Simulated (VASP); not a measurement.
# V (P6/mmm) in VASP: notebook, part 2 of 2

VASP 6.6.1. The steps go on from the part before.

### 4 Single point, PBE (14.77 Å³/atom)

This run uses another cell than the first one, of 14.77 Å³/atom.

Input file INCAR:

```
SYSTEM = V
PREC = Accurate
ENCUT = 520
EDIFF = 1E-6
ISMEAR = -1
SIGMA = 0.1
LREAL = .False.
LASPH = .True.
NELM = 60
ALGO = Normal
ISIF = 2
LWAVE = .False.
LCHARG = .False.
GGA = PE
NBANDS = 26
```

Input file KPOINTS:

```
regular mesh
0
Gamma
  11 11 17
  0 0 0
```

Input file POSCAR:

```
V
1.0
    4.5684636296      0.0000000000      0.0000000000
   -2.2842318148      3.9564055595      0.0000000000
    0.0000000000      0.0000000000      2.4521057965
V
3
Direct
    1.0000000000      1.0000000000      0.0000000000
    0.3333333333      0.6666666667      0.5000000000
    0.6666666667      0.3333333333      0.5000000000
```

Potentials or basis: VASP PAW PBE potentials, release 64 (V_sv).

Run with:

```bash
cat potpaw_PBE.64/V_sv/POTCAR > POTCAR
mpirun -np 1 vasp_std > vasp.out
```

OUTCAR:

```text
SYSTEM = V
   PREC = Accurate
   ENCUT = 520
   EDIFF = 1E-6
   ISMEAR = -1
   LREAL = .False.
   LASPH = .True.
   NELM = 60
   ISIF = 2
   GGA = PE

 ion  position               nearest neighbor table
   1  0.000  0.000  0.000-   2 2.91   3 2.91   2 2.91   3 2.91   3 2.91   3 2.91   2 2.91   2 2.91
                             3 2.91   3 2.91   2 2.91   2 2.91
   2  0.333  0.667  0.500-   3 2.64   3 2.64   3 2.64   1 2.91   1 2.91   1 2.91   1 2.91   1 2.91
                             1 2.91
   3  0.667  0.333  0.500-   2 2.64   2 2.64   2 2.64   1 2.91   1 2.91   1 2.91   1 2.91   1 2.91
                             1 2.91

  LATTYP: Found a hexagonal cell.
 ALAT       =     4.5684636296
 C/A-ratio  =     0.5367462664

  Lattice vectors:

 A1 = (   4.5684636296,   0.0000000000,   0.0000000000)
 A2 = (  -2.2842318148,   3.9564055595,   0.0000000000)
 A3 = (   0.0000000000,   0.0000000000,   2.4521057965)

Analysis of symmetry for initial positions (statically):
=====================================================================
 Subroutine PRICEL returns:
 Original cell was already a primitive cell.

 Routine SETGRP: Setting up the symmetry group for a
 hexagonal supercell.

[... 168 lines left out ...]
 E-fermi :   8.7953     XC(G=0): -12.3930

 val. band max:        8.7927350159   @ k =   0.1818   0.1818   0.1765
 cond. band min:       8.7982698069   @ k =   0.2727   0.0909   0.3529
 fundamental gap:      0.0055347909
 Fermi energy:         8.7952745161

 k-point     1 :       0.0000    0.0000    0.0000
  band No.  band energies     occupation
      1     -55.2516      2.00000
      2     -55.1582      2.00000
      3     -55.1048      2.00000
      4     -29.1922      2.00000
      5     -29.1922      2.00000
      6     -29.1238      2.00000
[... 685 lines left out ...]
     25      11.3309      0.00000
     26      11.3480      0.00000

 [... further k-points ...]

------------------------ aborting loop because EDIFF is reached ----------------------------------------

  FORCE on cell =-STRESS in cart. coord.  units (eV):
  Direction    XX          YY          ZZ          XY          YZ          ZX
  --------------------------------------------------------------------------------------
  -------------------------------------------------------------------------------------
  Total       -3.1485387     -3.1485387     -3.1896676     -0.0000000     -0.0000000      0.0000000
  in kB     -113.8176035   -113.8176035   -115.3043885     -0.0000000     -0.0000000      0.0000000
  external PRESSURE =    -114.3131985 kB  Pullay stress =       0.0000000 kB

 VOLUME and BASIS-vectors are now :
 -----------------------------------------------------------------------------
  energy-cutoff  :      520.00
  volume of cell :       44.32
      direct lattice vectors                 reciprocal lattice vectors
     4.568463630  0.000000000  0.000000000     0.218891969  0.126377337  0.000000000
    -2.284231815  3.956405559  0.000000000     0.000000000  0.252754675  0.000000000
     0.000000000  0.000000000  2.452105797     0.000000000  0.000000000  0.407812747

 POSITION                                       TOTAL-FORCE (eV/Angst)
 -----------------------------------------------------------------------------------
      0.00000      0.00000      0.00000         0.000000      0.000000      0.000000
     -0.00000      2.63760      1.22605        -0.000000     -0.000000     -0.000000
      2.28423      1.31880      1.22605         0.000000      0.000000      0.000000
 -----------------------------------------------------------------------------------
    total drift:                                0.000000      0.000000     -0.000000

  FREE ENERGIE OF THE ION-ELECTRON SYSTEM (eV)
  ---------------------------------------------------
  free  energy   TOTEN  =       -26.5222328442 eV

  energy  without entropy=      -26.3845645224  energy(sigma->0) =      -26.45339868
```

It took 68 s on 1 thread of Intel Xeon 6975P-C (Granite Rapids), shared host; peak memory 0.24 GiB.

Results:

```
Free energy            : -26.5222 eV
Pressure               : -11.4 GPa
Band gap on the k mesh : zero (an odd number of electrons rules out a gap without spin polarisation)
```

Stress tensor (GPa, compression positive):
```
-11.38   0.00   0.00
  0.00 -11.38   0.00
  0.00   0.00 -11.53
```

Caveat: the cell stands under tension.

### 5 Overview

```csv
cell,gap on the mesh (eV),pressure (GPa)
"a = 4.453, b = 4.453, c = 2.390 Å, angles 90.0, 90.0, 120.0°, 3 atoms",none,0.2
"a = 4.511, b = 4.511, c = 2.421 Å, angles 90.0, 90.0, 120.0°, 3 atoms",none,-6.2
"a = 4.568, b = 4.568, c = 2.452 Å, angles 90.0, 90.0, 120.0°, 3 atoms",none,-11.4
```

Alike in all rows: task single point; level PBE; potentials or basis VASP PAW PBE potentials, release 64 (V_sv); no spin polarisation; k mesh 11 × 11 × 17; cutoff (eV) 520; smearing fermi-dirac 0.1 eV.

Caveats: the cell stands under tension (at least some runs).

Total energies depend on the potentials used, so only differences within one code and one set of settings carry meaning.
